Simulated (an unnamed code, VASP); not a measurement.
# Co in VASP and in the unnamed code

```
Co
1.0
     2.51900    0.00000    0.00000
    -1.25950    2.18152    0.00000
     0.00000    0.00000    4.21373
Co
2
Direct
  0.33333 0.66667 0.25000
  0.66667 0.33333 0.75000
```

Change from the starting cell: zz strain of +3 %.

Alike in both runs: task single point; functional PBEsol; k mesh 19 × 19 × 10; occupations fermi-dirac, width 0.05 eV; collinear spin.

```csv
,VASP,unnamed code
version,VASP 6.6.1,unnamed code
potentials or method,"VASP PAW PBE potentials, release 64 (Co), cutoff 520 eV","all-electron LAPW, scalar-relativistic"
```

```csv
,VASP,unnamed code,unnamed code less VASP
pressure (GPa),-20.6,-20.2,+0.35
"traceless stress, the component that is largest in VASP (GPa)",-5.06,-5.06,-0.004
net moment per atom (μB),1.67,1.68,+0.012
size of the moment on the site where the two differ most (μB),1.70,1.74,+0.040
```

VASP's potentials were made for PBE, not for PBEsol. Site moments also hang on the region over which each program counts them. The unnamed code ran all-electron here, and VASP with PAW potentials.

Cost of the runs:

|  | VASP | unnamed code |
| --- | --- | --- |
| wall time | not given | 110 s |
| run on | 1 core | 1 thread |
| processor | AMD EPYC (Zen 3) | Arm Neoverse V2 |
| launch command | `mpirun -np 1 vasp_std > vasp.out` | `dft run input.yaml --threads 1 --pin off --max-ram 3072MiB --backend cpu --events-out ev --progress --plain --runs-dir out` |

Each time is that of a single run on a host shared with other jobs, which can slow it. A time includes anything else that the run computed. The unnamed code was a development build. These times show the scale of the cost.
